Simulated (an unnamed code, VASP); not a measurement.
Si16O31 in VASP and in the unnamed code

```xyz
47
Lattice="-5.0814 5.0814 7.0944 5.0814 -5.0814 7.0944 5.0814 5.0814 -7.0944" Properties=species:S:1:pos:R:3 pbc="T T T"
Si    3.6215    3.5580   -3.8052
Si    3.8710   -1.2731    3.8209
Si   -1.5750    3.6930    3.5169
Si    3.7522    3.6039    3.7320
Si   -1.6492    1.0163    5.0989
Si    3.8765    1.5992    5.2108
Si   -0.8825    6.1994    5.2733
Si   -0.8558    1.1445   12.6719
Si    1.3924   -1.0169    2.0360
Si    6.0996   -1.3551    1.5672
Si    1.1224    3.9234    1.9170
Si    1.0593   -1.0956    8.7401
Si    1.7747    1.4499    0.1590
Si    6.6505    1.2862    0.0417
Si    1.2536    6.5850    0.2160
Si    0.9979    1.3642    6.6864
O     4.9102    4.1021   -4.6285
O     4.8534   -1.5949    2.5720
O    -0.3012    3.4472    2.5398
O     4.8253    3.5131    2.4904
O     5.7451    1.1777   -1.3109
O     5.7182   -4.1082    6.1977
O    -0.0708    1.1123    5.4837
O     5.0458    1.7793    6.3484
O     3.1234    4.6984   -2.7611
O     4.2260    0.2187    4.3861
O    -1.1912    4.6997    4.7315
O     4.0432    5.0192    4.5064
O     1.4804    2.9709    0.6490
O     6.5596    2.7877    0.6379
O     1.6419    7.9988    0.9152
O     0.7514    2.8455    7.3196
O     1.8123    0.4405    1.4378
O     6.1597    0.2245    1.1749
O     0.9721    5.4614    1.3743
O     0.7842    0.2372    7.8470
O     2.3108   -1.3191    3.3468
O     7.4974   -1.8463    2.2458
O     2.2501    3.7517    3.0849
O     2.2757   -0.7479    9.7647
O     3.2296    1.4502   -0.5616
O     8.2021    0.9664   -0.3326
O     2.5345    6.0941   -0.6477
O     2.4785    1.3307    6.0215
O    -2.0604    2.2635    4.1328
O    -1.0849    7.2672    4.0686
O    -1.0006    2.6371   12.0273
```

Alike in both runs: functional PBE; k mesh 1 × 1 × 1; occupations fermi-dirac, width 0.01 eV; no spin polarisation.

The unnamed code relaxed the structure, and its values are those at the end. VASP's run is a single point on that final structure, the one shown.

```csv
,VASP,unnamed code
version,VASP 6.6.1,unnamed code
potentials or method,"VASP PAW PBE potentials, release 64 (Si, O), cutoff 520 eV",plane-wave PAW DFT
valence electrons in the cell,250,250
```

```csv
,VASP,unnamed code,unnamed code less VASP
rms of the force components (eV/Å),0.010,0.003,-0.0067
```

Cost of the runs:

- unnamed code: 40 s of wall time on 1 NVIDIA H100 GPU, with 4 threads of an AMD EPYC 7R13 (Zen 3).

Each run was timed once on a shared host, so it is rough. The unnamed code's time covers its whole relaxation, of 35 steps. The unnamed code was a development build.
